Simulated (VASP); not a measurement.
# MoS2 (P6_3/mmc) in VASP: elastic constants with PBE+D3(BJ)

Aim: the elastic constants of MoS2 with PBE+D3(BJ).

All numbers are computed with VASP 6.6.1; they aren't measurements. Logs are shortened: lines on timing, memory, paths and dates and some standing lists are left out, and cuts for length are marked.

### Step 1. The cell of the first run

Symmetry: P6_3/mmc, No. 194, hexagonal system. Conventional cell: a = 3.149 Å, b = 3.149 Å, c = 12.090 Å, α = 90.00°, β = 90.00°, γ = 120.00°. Mo (site symmetry -6m2) has 6 S at 2.40 Å and 6 Mo at 3.15 Å within 3.2 Å. S (site symmetry 3m) has 3 Mo at 2.40 Å and 7 S at 3.13 to 3.15 Å within 3.2 Å.

### Step 2. Elastic constants, PBE+D3(BJ)

INCAR

```
SYSTEM = MoS2
PREC     = Accurate       ! precision mode
ENCUT    = 600            ! plane-wave cutoff, eV
EDIFF    = 1E-8           ! SCF threshold, eV
ISMEAR   = 0              ! smearing method
SIGMA    = 0.05           ! smearing width, eV
LREAL    = .False.        ! projectors in reciprocal space
LASPH    = .True.         ! aspherical terms in the spheres
NELM     = 100            ! most SCF steps
ALGO     = Normal         ! electronic algorithm
ISIF     = 3              ! what is computed and relaxed
LWAVE    = .False.        ! write WAVECAR
LCHARG   = .True.         ! write CHGCAR
GGA      = PE             ! functional
IVDW     = 12             ! dispersion correction
NBANDS   = 35             ! bands
IBRION   = 6              ! ionic algorithm
NFREE    = 2            
POTIM    = 0.015          ! step
NSW      = 1              ! ionic steps
```

KPOINTS

```
regular mesh
0
Gamma
  8 8 2
  0 0 0
```

POSCAR

```
MoS2
1.0
    3.1491947499      0.0000000000      0.0000000000
   -1.5745973749      2.7272826549      0.0000000000
    0.0000000000      0.0000000000     12.0897450277
Mo S
2 4
Direct
    0.3333333333      0.6666666667      0.2500000000
    0.6666666667      0.3333333333      0.7500000000
    0.3333333333      0.6666666667      0.6204789569
    0.6666666667      0.3333333333      0.1204789569
    0.3333333333      0.6666666667      0.8795210431
    0.6666666667      0.3333333333      0.3795210431
```

Potentials or basis: VASP PAW PBE potentials, release 64 (Mo_sv, S).

Started as:

```bash
$ cat potpaw_PBE.64/Mo_sv/POTCAR potpaw_PBE.64/S/POTCAR > POTCAR
$ mpirun -np 1 vasp_std > vasp.out
```

OUTCAR:

```text
SYSTEM = MoS2
   PREC = Accurate
   ENCUT = 600
   EDIFF = 1E-8
   ISMEAR = 0
   LREAL = .False.
   LASPH = .True.
   NELM = 100
   ISIF = 3
   GGA = PE
   IVDW = 12
   IBRION = 6
   NFREE = 2
   POTIM = 0.015
   NSW = 1
 IVDW          = 12

 ion  position               nearest neighbor table
   1  0.333  0.667  0.250-   4 2.40   6 2.40   4 2.40   6 2.40   4 2.40   6 2.40
   2  0.667  0.333  0.750-   3 2.40   5 2.40   3 2.40   5 2.40   3 2.40   5 2.40
   3  0.333  0.667  0.620-   2 2.40   2 2.40   2 2.40
   4  0.667  0.333  0.120-   1 2.40   1 2.40   1 2.40
   5  0.333  0.667  0.880-   2 2.40   2 2.40   2 2.40
   6  0.667  0.333  0.380-   1 2.40   1 2.40   1 2.40

  LATTYP: Found a hexagonal cell.
 ALAT       =     3.1491947499
 C/A-ratio  =     3.8389956760

  Lattice vectors:

 A1 = (   3.1491947499,   0.0000000000,   0.0000000000)
 A2 = (  -1.5745973749,   2.7272826549,   0.0000000000)
 A3 = (   0.0000000000,   0.0000000000,  12.0897450277)

Analysis of symmetry for initial positions (statically):
=====================================================================
 Subroutine PRICEL returns:
 Original cell was already a primitive cell.

 Routine SETGRP: Setting up the symmetry group for a
 hexagonal supercell.

 Subroutine GETGRP returns: Found 24 space group operations
 (whereof 12 operations were pure point group operations)
 out of a pool of 24 trial point group operations.

The static configuration has the point symmetry D_3d.
 The point group associated with its full space group is D_6h.

Analysis of symmetry for dynamics (positions and initial velocities):
=====================================================================
 Subroutine PRICEL returns:
 Original cell was already a primitive cell.

 Routine SETGRP: Setting up the symmetry group for a
 hexagonal supercell.

 Subroutine GETGRP returns: Found 24 space group operations
 (whereof 12 operations were pure point group operations)
 out of a pool of 24 trial point group operations.

The dynamic configuration has the point symmetry D_3d.
 The point group associated with its full space group is D_6h.

 Subroutine INISYM returns: Found 24 space group operations
 (whereof 12 operations are pure point group operations),
 and found     1 'primitive' translations

----------------------------------------------------------------------------------------

                                     Primitive cell

  volume of cell :     103.8357

  direct lattice vectors                    reciprocal lattice vectors
     3.149194750  0.000000000  0.000000000     0.317541492  0.183332666  0.000000000
    -1.574597375  2.727282655  0.000000000     0.000000000  0.366665332  0.000000000
     0.000000000  0.000000000 12.089745028     0.000000000  0.000000000  0.082714730

  length of vectors
     3.149194750  3.149194750 12.089745028     0.366665332  0.366665332  0.082714730

  position of ions in fractional coordinates (direct lattice)
     0.333333333  0.666666667  0.250000000
     0.666666667  0.333333333  0.750000000
     0.333333333  0.666666667  0.620478957
     0.666666667  0.333333333  0.120478957
     0.333333333  0.666666667  0.879521043
     0.666666667  0.333333333  0.379521043

  ion indices of the primitive-cell ions
   primitive index   ion index
                 1           1
                 2           2
                 3           3
                 4           4
                 5           5
                 6           6

----------------------------------------------------------------------------------------
[... 89 lines left out ...]
   LORBIT       =      0    0 simple, 1 ext, 2 COOP (PROOUT), +10 PAW based schemes
   GGA     = PE    functional components
   LHFCALC =     F    Hartree Fock is set to
   AEXX    =    0.0000 exact exchange contribution
   IVDW    =    12    specifies the selected vdW correction
   LEPSILON=     F    determine dielectric tensor
   LRPA    =     F    only Hartree local field effects (RPA)
 finite differences with symmetry
 non-spin polarized calculation
 Gauss-broadening in eV      SIGMA  =   0.05
  energy-cutoff  :      600.00
  volume of cell :      103.84
 maximum number of plane-waves:      3505
 NGX is ok and might be reduce to    28
   NGX = 13   NGY = 13   NGZ = 49

--------------------------------------- Ionic step        1  -------------------------------------------

 number of electron      51.9999995 magnetization

 Free energy of the ion-electron system (eV)
  ---------------------------------------------------
  ext. energy  EPLUGINS =         0.00000000
  ---------------------------------------------------
  free energy    TOTEN  =       -43.54583968 eV

  energy without entropy =      -43.54583968  energy(sigma->0) =      -43.54583968

------------------------ aborting loop because EDIFF is reached ----------------------------------------

 Edisp (eV)   -2.62536

 E8    (eV) :    -1.0586
[... 117 lines left out ...]
  FREE ENERGIE OF THE ION-ELECTRON SYSTEM (eV)
  ---------------------------------------------------
  free  energy   TOTEN  =       -46.1517835197 eV

  energy  without entropy=      -46.1517835197  energy(sigma->0) =      -46.15178352

[... ionic steps 4 to 18 ...]

--------------------------------------- Ionic step       19  -------------------------------------------

 number of electron      51.9999995 magnetization

------------------------ aborting loop because EDIFF is reached ----------------------------------------
[... 83 lines left out ...]
--------------------------------------- Ionic step       21  -------------------------------------------

 number of electron      51.9999995 magnetization

 Free energy of the ion-electron system (eV)
  ---------------------------------------------------
  ext. energy  EPLUGINS =         0.00000000
  ---------------------------------------------------
  free energy    TOTEN  =       -43.54358195 eV

  energy without entropy =      -43.54358195  energy(sigma->0) =      -43.54358195

 E-fermi :   8.2482     XC(G=0): -11.0197

 val. band max:        7.9390300076   @ k =   0.0000   0.0000   0.0000
 cond. band min:       8.8359311342   @ k =   0.2500   0.1250   0.0000
 fundamental gap:      0.8969011266
 Fermi energy:         8.2481794757

 k-point     1 :       0.0000    0.0000    0.0000
  band No.  band energies     occupation
      1     -53.5929      2.00000
      2     -53.5890      2.00000
      3     -27.7572      2.00000
      4     -27.7508      2.00000
      5     -27.5157      2.00000
      6     -27.5157      2.00000
[... 786 lines left out ...]
  FREE ENERGIE OF THE ION-ELECTRON SYSTEM (eV)
  ---------------------------------------------------
  free  energy   TOTEN  =       -46.1690287198 eV

  energy  without entropy=      -46.1690287198  energy(sigma->0) =      -46.16902872

 INTERNAL STRAIN TENSORS FROM STRAINED CELLS
 ============================================

 INTERNAL STRAIN TENSOR FOR ION    1 for displacements in x,y,z  (eV/Angst):
          X           Y           Z          XY          YZ          ZX
  --------------------------------------------------------------------------------
  x    -0.00000     0.00000     0.00000    -6.55529    -0.00000     0.00000
  y    -6.56404     6.57203     0.00000     0.00005    -0.00002     0.00004
  z     0.00000    -0.00000     0.00000    -0.00000     0.00050     0.00000

 INTERNAL STRAIN TENSORS FROM DISPLACED ATOMS
 ============================================

 INTERNAL STRAIN TENSOR FOR ION    1 for displacements in x,y,z  (eV/Angst):
          X           Y           Z          XY          YZ          ZX
  --------------------------------------------------------------------------------
  x    -0.00000     0.00000    -0.00000    -6.55246     0.00000     0.00000
  y    -6.55246     6.55246     0.00000     0.00000     0.00000     0.00000
  z     0.00000     0.00000    -0.00000     0.00000    -0.00000     0.00000

 INTERNAL STRAIN TENSOR FOR ION    6 for displacements in x,y,z  (eV/Angst):
          X           Y           Z          XY          YZ          ZX
  --------------------------------------------------------------------------------
  x     0.00000    -0.00000    -0.00000     3.40523    -0.00000   -14.04243
  y     3.40523    -3.40523     0.00000    -0.00000   -14.04243    -0.00000
  z   -10.06220   -10.06220   -27.96959    -0.00000    -0.00000    -0.00000

 Eigenvectors and eigenvalues of the dynamical matrix
 ----------------------------------------------------

   1 f  =   14.050355 THz    88.280982 2PiTHz  468.669383 cm-1    58.107572 meV
             X         Y         Z           dx          dy          dz
     -0.000000  1.818188  3.022436    -0.000000   -0.000000   -0.439369
      1.574597  0.909094  9.067309    -0.000000    0.000000    0.439369
     -0.000000  1.818188  7.501432     0.000000   -0.000000   -0.391762
      1.574597  0.909094  1.456560     0.000000    0.000000    0.391762
     -0.000000  1.818188 10.633185     0.000000   -0.000000   -0.391762
      1.574597  0.909094  4.588313     0.000000    0.000000    0.391762
[... 145 lines left out ...]
  18 f/i=    0.000127 THz     0.000800 2PiTHz    0.004248 cm-1     0.000527 meV
             X         Y         Z           dx          dy          dz
     -0.000000  1.818188  3.022436    -0.533259    0.123723    0.000000
      1.574597  0.909094  9.067309    -0.533259    0.123723    0.000000
     -0.000000  1.818188  7.501432    -0.308298    0.071529    0.000000
      1.574597  0.909094  1.456560    -0.308298    0.071529    0.000000
     -0.000000  1.818188 10.633185    -0.308298    0.071529    0.000000
      1.574597  0.909094  4.588313    -0.308298    0.071529    0.000000

--------------------------------------------------------------------------------------------------------

 ELASTIC MODULI CONTR FROM IONIC RELAXATION (kBar)
 Direction    XX          YY          ZZ          XY          YZ          ZX
 --------------------------------------------------------------------------------
 XX        -385.6815   -245.5700   -877.3354     -0.0000      0.0000      0.0000
 YY        -245.5700   -385.6815   -877.3354     -0.0000     -0.0000     -0.0000
 ZZ        -877.3354   -877.3354  -2438.7026     -0.0000     -0.0000      0.0000
 XY          -0.0000     -0.0000     -0.0000    -70.0557     -0.0000     -0.0000
 YZ          -0.0000     -0.0000     -0.0000     -0.0000  -1279.6917     -0.0000
 ZX           0.0000      0.0000      0.0000     -0.0000     -0.0000  -1279.6916
 --------------------------------------------------------------------------------

 TOTAL ELASTIC MODULI (kBar)
 Direction    XX          YY          ZZ          XY          YZ          ZX
 --------------------------------------------------------------------------------
 XX        2314.8816    552.2658    105.1666      0.0000      0.0000      0.0000
 YY         552.2658   2314.8816    105.1666      0.0000     -0.0000     -0.0000
 ZZ         105.1666    105.1666    630.4471      0.0000     -0.0000      0.0000
 XY           0.0000      0.0000      0.0000    881.3079     -0.0000     -0.0000
 YZ          -0.0000     -0.0000     -0.0000     -0.0000    205.1320      0.0000
 ZX           0.0000      0.0000      0.0000     -0.0000      0.0000    205.1317
 --------------------------------------------------------------------------------
```

Run time: 1.5 h. Hardware: 1 thread of Oxide Virtual Turin-like, shared host; peak memory 0.56 GiB.

Results:

* Voigt bulk modulus: 75 GPa
* Highest phonon frequency at Γ, LO-TO splitting left out: 469 cm⁻¹
* Dispersion energy per atom: -0.438 eV

Phonon frequencies in cm⁻¹ (negative: imaginary):
```tsv
q point	frequencies
(0.000, 0.000, 0.000)	0 0 0 36 36 62 281 281 284 284 379 379 380 380 401 410 463 469
```

Elastic tensor in Voigt notation (GPa, in the Cartesian axes of the cell as first typed):
```
231  55  10   0   0   0
 55 231  10   0   0   0
 10  10  63   0   0   0
  0   0   0  21   0   0
  0   0   0   0  21   0
  0   0   0   0   0  88
```

Clamped-ion elastic tensor (GPa):
```
270  80  98   0   0   0
 80 270  98   0   0   0
 98  98 307   0   0   0
  0   0   0 148   0   0
  0   0   0   0 148   0
  0   0   0   0   0  95
```

Pressure term: the cell is under a tension of 0.13 GPa (a pressure of −0.13 GPa), the mean of the first three numbers on OUTCAR's first "in kB" line. With IBRION = 6, VASP's tables follow a convention in which the nine constants of the upper-left block (C11, C12, …, C33) lack the cell's pressure, while stability, moduli and sound speeds follow from the slopes of stress against strain, which include it. So 0.13 GPa was taken from those nine, and the others, such as C44, are unchanged. The table in the OUTCAR excerpt is as VASP printed it.
